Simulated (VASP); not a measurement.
## AlSi15C15N: single point with PBEsol

The system is AlSi15C15N.

```
Si Al C N
1.0
     9.23922    0.00000    0.00000
     0.00000   10.67428    0.00000
     0.00000    0.00000   10.09198
Si Al C N
45 3 45 3
Direct
  0.16717 0.08458 0.24795
  0.16672 0.08097 0.75320
  0.99829 0.33377 0.24870
  0.99744 0.33176 0.75147
  0.49920 0.08268 0.24918
  0.49852 0.08269 0.75054
  0.33320 0.33561 0.24918
  0.33465 0.33214 0.75122
  0.16552 0.58543 0.24915
  0.16495 0.58579 0.75126
  0.99835 0.83211 0.24909
  0.00038 0.83440 0.75256
  0.83238 0.08215 0.24890
  0.83344 0.08303 0.75043
  0.66739 0.33256 0.24794
  0.66604 0.33250 0.75147
  0.50119 0.58565 0.25051
  0.50140 0.58262 0.75219
  0.33493 0.83181 0.25038
  0.33187 0.83625 0.75278
  0.83350 0.58305 0.75235
  0.66478 0.83253 0.25037
  0.66681 0.83536 0.75204
  0.99940 0.16809 0.49835
  0.00102 0.16669 0.00123
  0.33309 0.16796 0.49854
  0.33205 0.16671 0.00103
  0.16609 0.41803 0.49657
  0.16648 0.41759 0.00048
  0.99633 0.66780 0.49931
  0.99960 0.66601 0.00026
  0.66626 0.16635 0.49944
  0.66609 0.16693 0.00007
  0.50095 0.41628 0.49901
  0.49882 0.41772 0.99928
  0.33447 0.66717 0.49613
  0.33444 0.66488 0.00136
  0.16602 0.91552 0.00214
  0.83180 0.41756 0.50050
  0.83407 0.41663 0.00005
  0.66786 0.66706 0.49980
  0.50008 0.91493 0.49939
  0.50140 0.91722 0.00011
  0.83335 0.91509 0.49908
  0.83179 0.91772 0.99999
  0.83209 0.58391 0.24965
  0.16532 0.91538 0.49828
  0.66626 0.66796 0.00124
  0.00108 0.16601 0.19021
  0.00353 0.16701 0.68571
  0.33281 0.16869 0.18997
  0.32966 0.16759 0.68587
  0.16596 0.41759 0.18838
  0.00801 0.67015 0.18449
  0.00273 0.66688 0.68795
  0.66506 0.16524 0.18811
  0.66553 0.16595 0.68763
  0.49967 0.41732 0.18813
  0.49695 0.41746 0.68678
  0.33268 0.66524 0.18869
  0.16777 0.91838 0.19192
  0.16710 0.91626 0.69447
  0.83338 0.40806 0.18475
  0.83420 0.41513 0.68857
  0.65818 0.67122 0.19467
  0.66414 0.66796 0.68917
  0.49835 0.91829 0.18781
  0.49759 0.91534 0.68743
  0.83230 0.91711 0.18738
  0.83452 0.91700 0.68724
  0.16666 0.08270 0.94031
  0.00082 0.33372 0.43966
  0.00290 0.33233 0.93649
  0.49710 0.08287 0.43787
  0.49752 0.08488 0.93798
  0.33167 0.33372 0.43939
  0.33085 0.33247 0.93697
  0.16645 0.58381 0.44171
  0.16827 0.58306 0.93485
  0.99237 0.83045 0.43434
  0.99905 0.83358 0.93951
  0.83507 0.08324 0.43756
  0.83486 0.08575 0.93811
  0.66630 0.33221 0.43750
  0.66547 0.33330 0.93777
  0.49888 0.58189 0.44159
  0.49099 0.57947 0.93336
  0.34008 0.82968 0.43676
  0.33364 0.83137 0.93891
  0.83308 0.58160 0.44773
  0.84101 0.57891 0.93579
  0.66620 0.83511 0.43966
  0.66656 0.84278 0.93485
  0.16800 0.41909 0.68710
  0.33135 0.66523 0.68691
  0.16659 0.09260 0.43434
```

- Program: VASP 6.6.1
- Task: single point
- Functional: PBEsol
- Potentials or basis: VASP PAW PBE potentials, release 64 (Si, Al, C, N)
- Cutoff: 700 eV
- k mesh: 1 × 1 × 1, shifted
- Occupations: fermi-dirac, width 0.05 eV
- Spin: no spin polarisation
- Dipole correction: no
- Further INCAR settings: LREAL = Auto; ALGO = Normal; EDIFF = 1e-06; NBANDS = 246; ISYM = -1

The pressure is 0.2 GPa and the largest force is 0.021 eV/Å. The band gap on the k mesh is 2.65 eV.

Forces in eV/Å, atoms in the order of the input:
```
Si  -0.001  0.001  0.006
Si   0.001  0.002 -0.003
Si   0.004 -0.001  0.009
Si   0.009  0.007 -0.007
Si  -0.001  0.001  0.003
Si  -0.001  0.002 -0.001
Si  -0.006  0.003  0.008
Si  -0.004  0.002 -0.002
Si   0.004 -0.005  0.009
Si   0.000 -0.005  0.004
Si   0.002  0.002  0.004
Si  -0.002 -0.004  0.001
Si   0.000  0.001  0.002
Si  -0.001  0.004 -0.002
Si  -0.004 -0.002  0.008
Si   0.001  0.003 -0.004
Si  -0.010 -0.007  0.007
Si  -0.005 -0.001 -0.002
Si   0.002 -0.003  0.008
Si   0.004 -0.011 -0.012
Si  -0.001 -0.001 -0.008
Si   0.000  0.003  0.007
Si   0.002  0.001 -0.003
Si   0.008 -0.002  0.004
Si   0.001  0.003 -0.003
Si   0.005 -0.005  0.000
Si   0.000  0.001  0.003
Si   0.002 -0.004  0.005
Si  -0.008  0.000  0.004
Si   0.015 -0.005  0.000
Si  -0.001  0.002 -0.006
Si  -0.010 -0.002 -0.001
Si  -0.007  0.000  0.001
Si   0.000 -0.001  0.009
Si  -0.003 -0.006  0.008
Si  -0.002  0.005  0.010
Si  -0.003  0.000  0.001
Si  -0.002  0.003  0.000
Si  -0.001 -0.007 -0.002
Si   0.006 -0.005  0.003
Si  -0.002  0.000  0.002
Si  -0.002  0.004  0.001
Si   0.001  0.000  0.003
Si   0.007 -0.005 -0.001
Si   0.001  0.005 -0.001
Al   0.003 -0.001  0.000
Al   0.005  0.012 -0.001
Al  -0.005 -0.005 -0.002
C   -0.005  0.002  0.000
C    0.005 -0.008 -0.002
C    0.003 -0.001 -0.001
C   -0.002 -0.007  0.000
C    0.000  0.000  0.001
C   -0.016 -0.005  0.003
C   -0.007  0.008 -0.009
C    0.001  0.001 -0.001
C    0.002  0.000 -0.003
C    0.002  0.004  0.000
C    0.003  0.001 -0.006
C    0.002  0.001 -0.001
C    0.000 -0.005  0.002
C   -0.006  0.004 -0.018
C   -0.003  0.016  0.003
C   -0.007  0.006 -0.007
C    0.015 -0.008 -0.013
C    0.002  0.006 -0.004
C    0.001  0.000 -0.002
C    0.004  0.001 -0.008
C   -0.005 -0.002 -0.001
C   -0.002 -0.004 -0.005
C    0.001  0.000  0.000
C   -0.007  0.004 -0.006
C    0.001  0.003  0.007
C    0.001 -0.007 -0.001
C    0.000 -0.002  0.002
C    0.004  0.001 -0.005
C    0.001  0.001  0.006
C   -0.006  0.008 -0.004
C    0.002  0.003  0.012
C    0.006  0.009 -0.001
C   -0.004 -0.003  0.000
C   -0.003 -0.004 -0.002
C   -0.001 -0.003  0.001
C    0.004  0.002 -0.005
C    0.002  0.002  0.004
C    0.005 -0.002 -0.007
C    0.011  0.007  0.012
C   -0.005  0.014  0.000
C    0.002 -0.006  0.005
C    0.000  0.005 -0.013
C   -0.009  0.012  0.010
C    0.001  0.001 -0.005
C    0.004 -0.014  0.005
N    0.001 -0.004 -0.004
N    0.006  0.002 -0.007
N   -0.001 -0.015  0.002
```

Stress tensor (GPa, compression positive):
```
 0.15  0.26  0.05
 0.26  0.15 -0.05
 0.05 -0.05  0.16
```

Levels at points of the mesh, in eV from the valence-band top:
```tsv
k point	band 189	band 190	band 191	band 192	band 193	band 194	band 195	band 196
(0.25, 0.25, 0.25)	-0.54	-0.33	-0.17	0.00	2.65	2.77	2.79	2.86
```

Wall time 17 min on 1 thread of Intel(R) Xeon(R) Platinum 8488C (Sapphire Rapids), with other jobs on the host, peak memory 1.4 GiB.

Caveat: the PAW data sets were made with another functional, which shifts forces and pressure a little; a shifted mesh leaves out Γ, where band edges can lie. A k mesh can miss the band edges.
